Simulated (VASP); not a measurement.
# AgPb7F16 (a cell with a defect) in VASP: relaxation of the atoms with PBE

Aim: the relaxation of the atoms of AgPb7F16 (a cell with a defect) with PBE.

All numbers are computed with VASP 6.6.1; they aren't measurements. Logs are shortened: lines on timing, memory, paths and dates and some standing lists are left out, and cuts for length are marked.

**1. The cell of the first run**

The cell holds a defect, 24 atoms: a = 8.366 Å, b = 8.366 Å, c = 8.366 Å, α = 60.00°, β = 60.00°, γ = 60.00°.

**2. Relaxation of the atoms, PBE**

File INCAR:

```
ALGO = Normal ; EDIFF = 1E-6
EDIFFG = -0.03 ; ENCUT = 520
GGA = PE ; IBRION = 2
ISIF = 2 ; ISMEAR = -1
LASPH = True ; LCHARG = False
LREAL = Auto ; LUSENCCL = False
LWAVE = False ; NELECT = 222.0
NELM = 60 ; NSW = 60
PREC = Accurate ; SIGMA = 0.01
```

File KPOINTS:

```
k-points
0
Gamma
  3 3 3
```

File POSCAR:

```
AgPb7F16
1.0
    0.0000000000      5.9158968646      5.9158968646
    5.9158968646      0.0000000000      5.9158968646
    5.9158968646      5.9158968646      0.0000000000
Ag Pb F
1 7 16
Direct
    0.0000000000      0.0000000000      0.0000000000
    0.0000000000      0.0000000000      0.5000000000
    0.0000000000      0.5000000000      0.0000000000
    0.0000000000      0.5000000000      0.5000000000
    0.5000000000      0.0000000000      0.0000000000
    0.5000000000      0.0000000000      0.5000000000
    0.5000000000      0.5000000000      0.0000000000
    0.5000000000      0.5000000000      0.5000000000
    0.3750000000      0.3750000000      0.3750000000
    0.3750000000      0.3750000000      0.8750000000
    0.3750000000      0.8750000000      0.3750000000
    0.3750000000      0.8750000000      0.8750000000
    0.8750000000      0.3750000000      0.3750000000
    0.8750000000      0.3750000000      0.8750000000
    0.8750000000      0.8750000000      0.3750000000
    0.8750000000      0.8750000000      0.8750000000
    0.1250000000      0.1250000000      0.1250000000
    0.1250000000      0.1250000000      0.6250000000
    0.1250000000      0.6250000000      0.1250000000
    0.1250000000      0.6250000000      0.6250000000
    0.6250000000      0.1250000000      0.1250000000
    0.6250000000      0.1250000000      0.6250000000
    0.6250000000      0.6250000000      0.1250000000
    0.6250000000      0.6250000000      0.6250000000
```

Potentials or basis: VASP PAW PBE potentials, release 64 (Ag, Pb_d, F).

The run is started by

```
$ cat potpaw_PBE.64/Ag/POTCAR potpaw_PBE.64/Pb_d/POTCAR potpaw_PBE.64/F/POTCAR > POTCAR
$ mpirun -np 1 vasp_std > vasp.out
```

OUTCAR:

```text
EDIFF = 1E-6
   EDIFFG = -0.03
   ENCUT = 520
   GGA = PE
   IBRION = 2
   ISIF = 2
   ISMEAR = -1
   LASPH = True
   LREAL = Auto
   NELECT = 222.0
   NELM = 60
   NSW = 60
   PREC = Accurate

 ion  position               nearest neighbor table
   1  0.000  0.000  0.000-  15 2.56  18 2.56  12 2.56  16 2.56  17 2.56  14 2.56  19 2.56  21 2.56

   2  0.000  0.000  0.500-  16 2.56  17 2.56  15 2.56  11 2.56  13 2.56  18 2.56  20 2.56  22 2.56

   3  0.000  0.500  0.000-  13 2.56  20 2.56  14 2.56  16 2.56  17 2.56  19 2.56  10 2.56  23 2.56

   4  0.000  0.500  0.500-  14 2.56  19 2.56   9 2.56  15 2.56  18 2.56  13 2.56  20 2.56  24 2.56

   5  0.500  0.000  0.000-  11 2.56  22 2.56  12 2.56  16 2.56  17 2.56  21 2.56  10 2.56  23 2.56

   6  0.500  0.000  0.500-  12 2.56  21 2.56   9 2.56  15 2.56  18 2.56  11 2.56  22 2.56  24 2.56
[... 5 lines left out ...]
   9  0.375  0.375  0.375-   7 2.56   6 2.56   4 2.56   8 2.56
  10  0.375  0.375  0.875-   8 2.56   5 2.56   7 2.56   3 2.56
  11  0.375  0.875  0.375-   5 2.56   2 2.56   6 2.56   8 2.56
  12  0.375  0.875  0.875-   6 2.56   5 2.56   1 2.56   7 2.56
  13  0.875  0.375  0.375-   3 2.56   2 2.56   4 2.56   8 2.56
  14  0.875  0.375  0.875-   4 2.56   3 2.56   1 2.56   7 2.56
[... 8 lines left out ...]
  23  0.625  0.625  0.125-   8 2.56   5 2.56   7 2.56   3 2.56
  24  0.625  0.625  0.625-   7 2.56   6 2.56   4 2.56   8 2.56

  LATTYP: Found a face centered cubic cell.
 ALAT       =    11.8317937292

  Lattice vectors:

 A1 = (   0.0000000000,   5.9158968646,   5.9158968646)
 A2 = (   5.9158968646,   0.0000000000,   5.9158968646)
 A3 = (   5.9158968646,   5.9158968646,   0.0000000000)

Analysis of symmetry for initial positions (statically):
=====================================================================
 Subroutine PRICEL returns:
 Original cell was already a primitive cell.

 Routine SETGRP: Setting up the symmetry group for a
 face centered cubic supercell.

 Subroutine GETGRP returns: Found 48 space group operations
 (whereof 48 operations were pure point group operations)
 out of a pool of 48 trial point group operations.

The static configuration has the point symmetry O_h .

Analysis of symmetry for dynamics (positions and initial velocities):
=====================================================================
 Subroutine PRICEL returns:
 Original cell was already a primitive cell.

 Routine SETGRP: Setting up the symmetry group for a
 face centered cubic supercell.

 Subroutine GETGRP returns: Found 48 space group operations
 (whereof 48 operations were pure point group operations)
 out of a pool of 48 trial point group operations.

The dynamic configuration has the point symmetry O_h .

 Subroutine INISYM returns: Found 48 space group operations
 (whereof 48 operations are pure point group operations),
 and found     1 'primitive' translations

----------------------------------------------------------------------------------------

                                     Primitive cell

  volume of cell :     414.0872

  direct lattice vectors                    reciprocal lattice vectors
     0.000000000  5.915896865  5.915896865    -0.084518039  0.084518039  0.084518039
     5.915896865  0.000000000  5.915896865     0.084518039 -0.084518039  0.084518039
     5.915896865  5.915896865  0.000000000     0.084518039  0.084518039 -0.084518039

  length of vectors
     8.366341580  8.366341580  8.366341580     0.146389537  0.146389537  0.146389537

  position of ions in fractional coordinates (direct lattice)
     0.000000000  0.000000000  0.000000000
     0.000000000  0.000000000  0.500000000
     0.000000000  0.500000000  0.000000000
     0.000000000  0.500000000  0.500000000
     0.500000000  0.000000000  0.000000000
     0.500000000  0.000000000  0.500000000
[... 16 lines left out ...]
     0.625000000  0.625000000  0.125000000
     0.625000000  0.625000000  0.625000000

  ion indices of the primitive-cell ions
   primitive index   ion index
                 1           1
                 2           2
                 3           3
                 4           4
                 5           5
                 6           6
[... 16 lines left out ...]
                23          23
                24          24

----------------------------------------------------------------------------------------

 KPOINTS: k-points

Automatic generation of k-mesh.
 Grid dimensions read from file:
 generate k-points for:    3    3    3

 Generating k-lattice:

  Cartesian coordinates                     Fractional coordinates (reciprocal lattice)
    -0.028172680  0.028172680  0.028172680     0.333333333  0.000000000  0.000000000
     0.028172680 -0.028172680  0.028172680     0.000000000  0.333333333  0.000000000
     0.028172680  0.028172680 -0.028172680     0.000000000  0.000000000  0.333333333

  Length of vectors
     0.048796512  0.048796512  0.048796512

  Shift w.r.t. Gamma in fractional coordinates (k-lattice)
     0.000000000  0.000000000  0.000000000

 Subroutine IBZKPT returns following result:
 ===========================================

 Found      4 irreducible k-points:

 Following reciprocal coordinates:
            Coordinates               Weight
  0.000000  0.000000  0.000000      1.000000
  0.333333  0.000000  0.000000      8.000000
  0.333333  0.333333  0.000000      6.000000
 -0.333333  0.333333  0.000000     12.000000
   k-points           NKPTS =      4   k-points in BZ     NKDIM =      4   number of bands    NBANDS=    133
   number of dos      NEDOS =    301   number of ions     NIONS =     24
   total plane-waves  NPLWV = 262144
   dimension x,y,z NGX =    64 NGY =   64 NGZ =   64
   dimension x,y,z NGXF=   128 NGYF=  128 NGZF=  128
   ions per type =               1   7  16
   NGX,Y,Z   is equivalent  to a cutoff of  12.72, 12.72, 12.72 a.u.
   NGXF,Y,Z  is equivalent  to a cutoff of  25.43, 25.43, 25.43 a.u.
 SYSTEM =  unknown system
   PREC   = accura    normal or accurate (medium, high low for compatibility)
   ISTART =      0    job   : 0-new  1-cont  2-samecut
   ICHARG =      2    charge: 1-file 2-atom 10-const
   ISPIN  =      1    spin polarized calculation?
   LNONCOLLINEAR =      F non collinear calculations
   LSORBIT =      F    spin-orbit coupling
   LASPH  =      T    aspherical Exc in radial PAW
   ENCUT  =  520.0 eV  38.22 Ry    6.18 a.u.  15.56 15.56 15.56*2*pi/ulx,y,z
   NELM   =     60;   NELMIN=  2; NELMDL= -5     # of ELM steps
   EDIFF  = 0.1E-05   stopping-criterion for ELM
   LREAL  =      T    real-space projection
   EDIFFG = -.3E-01   stopping-criterion for IOM
   NSW    =     60    number of steps for IOM
   IBRION =      2    ionic relax: 0-MD 1-quasi-New 2-CG
   NFREE  =      1    steps in history (QN), initial steepest desc. (CG)
   ISIF   =      2    stress and relaxation
   ISYM   =      2    0-nonsym 1-usesym 2-fastsym
   POTIM  = 0.5000    time-step for ionic-motion
   TEBEG  =    0.0;   TEEND  =   0.0 temperature during run
   PSTRESS=    0.0 pullay stress
   NELECT =     222.0000    total number of electrons
   NUPDOWN=      -1.0000    fix difference up-down
   EMIN   =  10.00;   EMAX   =-10.00  energy-range for DOS
   EFERMI =   0.00;   METHOD = LEGACY
   ISMEAR =    -1;   SIGMA  =   0.01  broadening in eV -4-tet -1-fermi 0-gaus
   EFERMI_NEDOS =   21; number of points for ismear=-14 and -15
   IALGO  =     38    algorithm
   IMIX   =      4    mixing-type and parameters
     AMIX     =   0.40;   BMIX     =  1.00
     AMIX_MAG =   1.60;   BMIX_MAG =  1.00
  volume/ion in A,a.u.               =      17.25       116.43
  Fermi-wavevector in a.u.,A,eV,Ry     =   1.329929  2.513202 24.064788  1.768712
  Thomas-Fermi vector in A             =   2.459055
   LORBIT       =      0    0 simple, 1 ext, 2 COOP (PROOUT), +10 PAW based schemes
   GGA     = PE    functional components
   LHFCALC =     F    Hartree Fock is set to
   AEXX    =    0.0000 exact exchange contribution
   IVDW    =     0    specifies the selected vdW correction
   LEPSILON=     F    determine dielectric tensor
   LRPA    =     F    only Hartree local field effects (RPA)
 conjugate gradient relaxation of ions
 non-spin polarized calculation
  energy-cutoff  :      520.00
  volume of cell :      414.09
 maximum number of plane-waves:     11158
 NGX is ok and might be reduce to    64

--------------------------------------- Ionic step        1  -------------------------------------------

 number of electron     222.0000018 magnetization

 Free energy of the ion-electron system (eV)
  ---------------------------------------------------
  ext. energy  EPLUGINS =         0.00000000
  ---------------------------------------------------
  free energy    TOTEN  =      -107.56128648 eV

  energy without entropy =     -107.56128648  energy(sigma->0) =     -107.56128648

------------------------ aborting loop because EDIFF is reached ----------------------------------------

  FORCE on cell =-STRESS in cart. coord.  units (eV):
  Direction    XX          YY          ZZ          XY          YZ          ZX
  --------------------------------------------------------------------------------------
  -------------------------------------------------------------------------------------
  Total       12.9538335     12.9538335     12.9538335      0.0000000     -0.0000000     -0.0000000
  in kB       50.1206985     50.1206985     50.1206985      0.0000000     -0.0000000     -0.0000000
  external PRESSURE =      50.1206985 kB  Pullay stress =       0.0000000 kB
[... 275 lines left out ...]
  energy  without entropy=     -107.6677518448  energy(sigma->0) =     -107.66775184

--------------------------------------- Ionic step        6  -------------------------------------------

 number of electron     221.9999969 magnetization

 Free energy of the ion-electron system (eV)
  ---------------------------------------------------
  ext. energy  EPLUGINS =         0.00000000
  ---------------------------------------------------
  free energy    TOTEN  =      -107.66858475 eV

  energy without entropy =     -107.66858475  energy(sigma->0) =     -107.66858475

 E-fermi :   2.4967     XC(G=0):  -9.4141

 val. band max:        2.2254843192   @ k =   0.0000   0.0000   0.0000
 cond. band min:       6.1439463379   @ k =   0.3333   0.3333   0.0000
 fundamental gap:      3.9184620187
 Fermi energy:         2.4966854257

 k-point     1 :       0.0000    0.0000    0.0000
  band No.  band energies     occupation
      1     -19.5788      2.00000
      2     -19.3449      2.00000
      3     -19.3449      2.00000
      4     -19.3449      2.00000
      5     -19.3201      2.00000
      6     -19.3201      2.00000
[... 115 lines left out ...]
    122       8.5146      0.00000
    123       9.2245      0.00000

 k-point     2 :       0.3333    0.0000    0.0000
  band No.  band energies     occupation
      1     -19.5414      2.00000
      2     -19.4057      2.00000
      3     -19.3599      2.00000
      4     -19.3599      2.00000
      5     -19.3069      2.00000
      6     -19.3052      2.00000
[... 115 lines left out ...]
    122       8.6695      0.00000
    123       8.7359      0.00000

 k-point     3 :       0.3333    0.3333    0.0000
  band No.  band energies     occupation
      1     -19.5279      2.00000
      2     -19.3999      2.00000
      3     -19.3759      2.00000
      4     -19.3759      2.00000
      5     -19.3285      2.00000
      6     -19.2890      2.00000
[... 115 lines left out ...]
    122       8.5587      0.00000
    123       8.6594      0.00000

 k-point     4 :      -0.3333    0.3333    0.0000
  band No.  band energies     occupation
      1     -19.5047      2.00000
      2     -19.4140      2.00000
      3     -19.4067      2.00000
      4     -19.3730      2.00000
      5     -19.3099      2.00000
      6     -19.2918      2.00000
[... 115 lines left out ...]
    122       8.3644      0.00000
    123       8.5352      0.00000
 [bands above 123 left out]

------------------------ aborting loop because EDIFF is reached ----------------------------------------

  FORCE on cell =-STRESS in cart. coord.  units (eV):
  Direction    XX          YY          ZZ          XY          YZ          ZX
  --------------------------------------------------------------------------------------
  -------------------------------------------------------------------------------------
  Total       14.0411309     14.0411309     14.0411309      0.0000000      0.0000000      0.0000000
  in kB       54.3276468     54.3276468     54.3276468      0.0000000      0.0000000      0.0000000
  external PRESSURE =      54.3276468 kB  Pullay stress =       0.0000000 kB
[... 39 lines left out ...]
  FREE ENERGIE OF THE ION-ELECTRON SYSTEM (eV)
  ---------------------------------------------------
  free  energy   TOTEN  =      -107.6685847470 eV

  energy  without entropy=     -107.6685847470  energy(sigma->0) =     -107.66858475

 reached required accuracy - stopping structural energy minimisation
```

Wall time 2.4 min (1 × NVIDIA H100 80GB with 1 thread of Intel Xeon 8481C, shared host); peak memory 1.4 GiB.

What came out:

```yaml
Free_energy: -107.6686 eV
Energy_gained_by_relaxing: 4.5 meV/atom
Ionic_steps: 6
Largest_force_after_relaxing: 0.017 eV/Å
```

Forces in eV/Å, atoms in the order of the input:
```
Ag   0.000  0.000  0.000
Pb   0.000  0.000  0.000
Pb   0.000  0.000  0.000
Pb   0.000  0.000  0.000
Pb   0.000  0.000  0.000
Pb   0.000  0.000  0.000
Pb   0.000  0.000  0.000
Pb   0.000  0.000  0.000
F   -0.010 -0.010 -0.010
F    0.010  0.010 -0.010
F    0.010 -0.010  0.010
F   -0.003  0.003  0.003
F   -0.010  0.010  0.010
F    0.003 -0.003  0.003
F    0.003  0.003 -0.003
F   -0.003 -0.003 -0.003
F    0.003  0.003  0.003
F   -0.003 -0.003  0.003
F   -0.003  0.003 -0.003
F    0.010 -0.010 -0.010
F    0.003 -0.003 -0.003
F   -0.010  0.010 -0.010
F   -0.010 -0.010  0.010
F    0.010  0.010  0.010
```

The path:
```tsv
step	energy change (eV)	largest force (eV/Å)	pressure (GPa)
1	0.0000	0.3220	5.01
2	-0.0450	0.2446	5.12
3	-0.1028	0.0731	5.33
4	-0.1065	0.0353	5.41
5	-0.1065	0.0419	5.41
6	-0.1073	0.0170	5.43
```

Final structure:
```yaml
crystal:
  lattice:
    - [0.00000, 5.91590, 5.91590]
    - [5.91590, 0.00000, 5.91590]
    - [5.91590, 5.91590, 0.00000]
  atoms:
    - { symbol: Ag, position: [0.00000, 0.00000, 0.00000] }
    - { symbol: Pb, position: [0.00000, 0.00000, 0.50000] }
    - { symbol: Pb, position: [0.00000, 0.50000, 0.00000] }
    - { symbol: Pb, position: [0.00000, 0.50000, 0.50000] }
    - { symbol: Pb, position: [0.50000, 0.00000, 0.00000] }
    - { symbol: Pb, position: [0.50000, 0.00000, 0.50000] }
    - { symbol: Pb, position: [0.50000, 0.50000, 0.00000] }
    - { symbol: Pb, position: [0.50000, 0.50000, 0.50000] }
    - { symbol: F, position: [0.37658, 0.37658, 0.37658] }
    - { symbol: F, position: [0.37658, 0.37658, 0.87026] }
    - { symbol: F, position: [0.37658, 0.87026, 0.37658] }
    - { symbol: F, position: [0.38501, 0.87166, 0.87166] }
    - { symbol: F, position: [0.87026, 0.37658, 0.37658] }
    - { symbol: F, position: [0.87166, 0.38501, 0.87166] }
    - { symbol: F, position: [0.87166, 0.87166, 0.38501] }
    - { symbol: F, position: [0.87166, 0.87166, 0.87166] }
    - { symbol: F, position: [0.12834, 0.12834, 0.12834] }
    - { symbol: F, position: [0.12834, 0.12834, 0.61499] }
    - { symbol: F, position: [0.12834, 0.61499, 0.12834] }
    - { symbol: F, position: [0.12974, 0.62342, 0.62342] }
    - { symbol: F, position: [0.61499, 0.12834, 0.12834] }
    - { symbol: F, position: [0.62342, 0.12974, 0.62342] }
    - { symbol: F, position: [0.62342, 0.62342, 0.12974] }
    - { symbol: F, position: [0.62342, 0.62342, 0.62342] }
```

Caveat: the cell carries a net charge on a neutralising background, which shifts energy and pressure; the cell is charged against a uniform background, so pressure and absolute levels hang on convention; spin-orbit coupling is left out, which moves the levels of the heavy elements.
